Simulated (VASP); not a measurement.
# ZnF2 (P4_2/mnm) in VASP: a series of runs, part 2 of 2

VASP 6.6.1. Earlier steps stand in the parts before.

### 3 Single point, PBEsol (10.87 Å³/atom)

This run uses another cell than the first one, of 10.87 Å³/atom.

The input, INCAR:

```
SYSTEM = ZnF2
PREC = Accurate ; ENCUT = 600
EDIFF = 1E-6 ; ISMEAR = -1
SIGMA = 0.05 ; LREAL = .FALSE.
LASPH = .TRUE. ; NELM = 120
ALGO = Normal ; ISIF = 2
LWAVE = .FALSE. ; LCHARG = .FALSE.
GGA = PS ; NBANDS = 35
GGA_COMPAT = .FALSE.
```

The input, KPOINTS:

```
regular mesh
0
G
  6 6 9
  0 0 0
```

The input, POSCAR:

```
ZnF2
1.0
    4.6087567243      0.0000000000      0.0000000000
    0.0000000000      4.6087567243      0.0000000000
    0.0000000000      0.0000000000      3.0698269475
Zn F
2 4
Direct
    0.5000000000      0.5000000000      0.5000000000
    0.0000000000      0.0000000000      0.0000000000
    0.8024000000      0.1976000000      0.5000000000
    0.6976000000      0.6976000000      0.0000000000
    0.1976000000      0.8024000000      0.5000000000
    0.3024000000      0.3024000000      0.0000000000
```

Potentials or basis: VASP PAW PBE potentials, release 64 (Zn, F).

The run is started by

```
cat potpaw_PBE.64/Zn/POTCAR potpaw_PBE.64/F/POTCAR > POTCAR
mpirun -np 1 vasp_std > vasp.out
```

OUTCAR:

```text
SYSTEM = ZnF2
   PREC = Accurate
   ENCUT = 600
   EDIFF = 1E-6
   ISMEAR = -1
   LREAL = .FALSE.
   LASPH = .TRUE.
   NELM = 120
   ISIF = 2
   GGA = PS

 ion  position               nearest neighbor table
   1  0.500  0.500  0.500-   3 1.97   5 1.97   4 2.00   6 2.00   4 2.00   6 2.00
   2  0.000  0.000  0.000-   4 1.97   6 1.97   5 2.00   3 2.00   3 2.00   5 2.00
   3  0.802  0.198  0.500-   1 1.97   2 2.00   2 2.00
   4  0.698  0.698  0.000-   2 1.97   1 2.00   1 2.00
   5  0.198  0.802  0.500-   1 1.97   2 2.00   2 2.00
   6  0.302  0.302  0.000-   2 1.97   1 2.00   1 2.00

  LATTYP: Found a simple tetragonal cell.
 ALAT       =     4.6087567243
 C/A-ratio  =     0.6660856997

  Lattice vectors:

 A1 = (   4.6087567243,   0.0000000000,   0.0000000000)
 A2 = (   0.0000000000,   4.6087567243,   0.0000000000)
 A3 = (   0.0000000000,   0.0000000000,   3.0698269475)

Analysis of symmetry for initial positions (statically):
=====================================================================
 Subroutine PRICEL returns:
 Original cell was already a primitive cell.

 Routine SETGRP: Setting up the symmetry group for a
[... 182 lines left out ...]
 fundamental gap:      3.4270112081
 Fermi energy:         0.5262412586

 k-point     1 :       0.0000    0.0000    0.0000
  band No.  band energies     occupation
      1     -22.9486      2.00000
      2     -22.0257      2.00000
      3     -22.0257      2.00000
      4     -21.9784      2.00000
      5      -7.5279      2.00000
      6      -6.4587      2.00000
[... 901 lines left out ...]
     34      13.7563      0.00000
     35      15.8200      0.00000

 [... further k-points ...]

------------------------ aborting loop because EDIFF is reached ----------------------------------------

  FORCE on cell =-STRESS in cart. coord.  units (eV):
  Direction    XX          YY          ZZ          XY          YZ          ZX
  --------------------------------------------------------------------------------------
  -------------------------------------------------------------------------------------
  Total        3.6579246      3.6579246      4.2518583     -0.0000000      0.0000000      0.0000000
  in kB       89.8801678     89.8801678    104.4739219     -0.0000000      0.0000000      0.0000000
  external PRESSURE =      94.7447525 kB  Pullay stress =       0.0000000 kB

 VOLUME and BASIS-vectors are now :
 -----------------------------------------------------------------------------
  energy-cutoff  :      600.00
  volume of cell :       65.21
      direct lattice vectors                 reciprocal lattice vectors
     4.608756724  0.000000000  0.000000000     0.216978257  0.000000000  0.000000000
     0.000000000  4.608756724  0.000000000     0.000000000  0.216978257  0.000000000
     0.000000000  0.000000000  3.069826948     0.000000000  0.000000000  0.325751261

 POSITION                                       TOTAL-FORCE (eV/Angst)
 -----------------------------------------------------------------------------------
      2.30438      2.30438      1.53491        -0.000000      0.000000      0.000000
      0.00000      0.00000      0.00000        -0.000000      0.000000      0.000000
      3.69807      0.91069      1.53491        -0.021123      0.021123      0.000000
      3.21507      3.21507      0.00000         0.021123      0.021123      0.000000
      0.91069      3.69807      1.53491         0.021123     -0.021123     -0.000000
      1.39369      1.39369      0.00000        -0.021123     -0.021123     -0.000000
 -----------------------------------------------------------------------------------
    total drift:                               -0.000000      0.000000     -0.000000

  FREE ENERGIE OF THE ION-ELECTRON SYSTEM (eV)
  ---------------------------------------------------
  free  energy   TOTEN  =       -24.5780326154 eV

  energy  without entropy=      -24.5780326154  energy(sigma->0) =      -24.57803262
```

stdout:

```text
POSCAR found type information on POSCAR ZnF
 POSCAR found :  2 types and       6 ions
 scaLAPACK will be used
 -----------------------------------------------------------------------------
|                                                                             |
|                                                                             |
|     You enforced a specific xc type in the INCAR file but a different       |
|     I HOPE YOU KNOW WHAT YOU ARE DOING!                                     |
|                                                                             |
 -----------------------------------------------------------------------------

 LDA part: xc-table for (Slater+PW92), standard interpolation
 POSCAR, INCAR and KPOINTS ok, starting setup
 FFT: planning ... GRIDC
 FFT: planning ... GRID_SOFT
 FFT: planning ... GRID
 WAVECAR not read
 entering main loop
```

Run time: 60 s. Hardware: 1 thread of Intel Xeon 6975P-C (Granite Rapids), shared host; peak memory 0.26 GiB.

Results:

```
Free energy            : -24.5780 eV
Pressure               : 9.5 GPa
Largest force          : 0.030 eV/Å
Band gap on the k mesh : 3.43 eV
```

Forces on the atoms (eV/Å):
```
Zn   0.000  0.000  0.000
Zn   0.000  0.000  0.000
F   -0.021  0.021  0.000
F    0.021  0.021  0.000
F    0.021 -0.021  0.000
F   -0.021 -0.021  0.000
```

Caveat: the cell stands under pressure; the PAW data sets were made with another functional, which shifts forces and pressure a little; an odd mesh through Γ misses points on the zone boundary, where band edges can lie.

### 4 Single point, PBEsol (11.10 Å³/atom)

This run uses another cell than the first one, of 11.10 Å³/atom.

The input, INCAR:

```
  PREC = Accurate
  ENCUT = 600
  EDIFF = 1E-6
  ISMEAR = -1
  SIGMA = 0.05
  LREAL = F
  LASPH = T
  NELM = 120
  ALGO = Normal
  ISIF = 2
  LWAVE = F
  LCHARG = T
  GGA = PS
  LELF = T
  LVHAR = T
  NBANDS = 35
  GGA_COMPAT = F
```

The input, KPOINTS:

```
Automatic mesh
0
Gamma
  6 6 9
```

POSCAR, as its differences from that of step 3:

```diff
@@ -2,5 +2,5 @@
 1.0
-    4.6087567243      0.0000000000      0.0000000000
-    0.0000000000      4.6087567243      0.0000000000
-    0.0000000000      0.0000000000      3.0698269475
+    4.6412138269      0.0000000000      0.0000000000
+    0.0000000000      4.6412138269      0.0000000000
+    0.0000000000      0.0000000000      3.0914461594
 Zn F
```

The run is started by

```
cat potpaw_PBE.64/Zn/POTCAR potpaw_PBE.64/F/POTCAR > POTCAR
mpirun -np 1 vasp_std > vasp.out
```

It took 62 s on 1 thread of Intel Xeon 6975P-C (Granite Rapids), shared host; peak memory 0.25 GiB.

Results (log left out):

```yaml
Free_energy: -24.6500 eV
Pressure: 6.3 GPa
Largest_force: 0.003 eV/Å
Band_gap_on_the_k_mesh: 3.39 eV
```

Forces in eV/Å, atoms in the order of the input:
```
Zn   0.000  0.000  0.000
Zn   0.000  0.000  0.000
F    0.002 -0.002  0.000
F   -0.002 -0.002  0.000
F   -0.002  0.002  0.000
F    0.002  0.002  0.000
```

Stress tensor (GPa, compression positive):
```
5.99 0.00 0.00
0.00 5.99 0.00
0.00 0.00 6.86
```

Levels at points of the mesh, in eV from the valence-band top:
| k point | band 22 | band 23 | band 24 | band 25 | band 26 | band 27 | band 28 | band 29 | band 30 | band 31 |
| --- | --- | --- | --- | --- | --- | --- | --- | --- | --- | --- |
| (0.00, 0.00, 0.00) | -1.74 | -1.44 | -0.43 | -0.43 | 0.00 | 3.39 | 9.44 | 9.44 | 9.50 | 13.35 |
| (0.50, 0.00, 0.00) | -1.84 | -0.71 | -0.71 | -0.53 | -0.53 | 6.09 | 6.09 | 10.43 | 10.43 | 12.99 |
| (0.50, 0.50, 0.00) | -1.62 | -1.44 | -1.44 | -0.44 | -0.44 | 7.11 | 7.11 | 9.05 | 9.05 | 14.54 |

Caveat: the cell stands under pressure; the PAW data sets were made with another functional, which shifts forces and pressure a little; an odd mesh through Γ misses points on the zone boundary, where band edges can lie.

### 5 The runs side by side

| cell | gap on the mesh (eV) | pressure (GPa) | largest force (eV/Å) |
| --- | --- | --- | --- |
| a = 4.797, b = 4.797, c = 3.195 Å, 6 atoms | 3.23 | -5.5 | 0.13 |
| a = 4.609, b = 4.609, c = 3.070 Å, 6 atoms | 3.43 | 9.5 | 0.03 |
| a = 4.641, b = 4.641, c = 3.091 Å, 6 atoms | 3.39 | 6.3 | - |

Alike in all rows: task single point; level PBEsol; potentials or basis VASP PAW PBE potentials, release 64 (Zn, F); no spin polarisation; k mesh 6 × 6 × 9; cutoff (eV) 600; smearing fermi-dirac 0.05 eV.

Caveats: the PAW data sets were made with another functional, which shifts forces and pressure a little; an odd mesh through Γ misses points on the zone boundary, where band edges can lie; the cell stands under pressure (at least some runs); the cell stands under tension (at least some runs).

Absolute energies hang on the potentials; compare differences alone.
